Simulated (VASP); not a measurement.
## Ge: single point with PBE

The system is Ge.

```
Ge
1.0
     0.00000    2.88078    2.88078
     2.88078    0.00000    2.88078
     2.88078    2.88078    0.00000
Ge
2
Direct
  0.00000 0.00000 0.00000
  0.25000 0.25000 0.25000
```

| Property | Result |
| --- | --- |
| Program | VASP 6.6.1 |
| Task | single point |
| Functional | PBE |
| Potentials or basis | VASP PAW PBE potentials, release 64 (Ge_d) |
| Cutoff | 410 eV |
| k mesh | 12 × 12 × 12 |
| Occupations | gaussian, width 0.1 eV |
| Spin | no spin polarisation |
| Dipole correction | no |
| k mesh for the DOS | 18 × 18 × 18 |
| Occupations for the DOS | tetrahedron |
| Further INCAR settings | ALGO = Normal; EDIFF = 1e-06 |

```json
{
  "Valence electrons inside the program's atomic spheres": "Ge 12.36"
}
```

Levels at points of the mesh, in eV from the Fermi level:
```
           k point  band 11  band 12  band 13  band 14  band 15  band 16  band 17  band 18
(0.00, 0.00, 0.00)   -12.37    -0.45     0.00     0.00     0.00     2.53     2.53     2.53
(0.50, 0.00, 0.00)   -10.41    -7.36    -1.32    -1.32     0.03     3.72     3.72     7.10
(0.50, 0.50, 0.00)    -8.69    -8.69    -2.89    -2.89     0.82     0.82     9.07     9.07
```

Run time: 2.2 min on 1 thread of AMD EPYC (Zen 4) (shared host), peak memory 0.19 GiB.
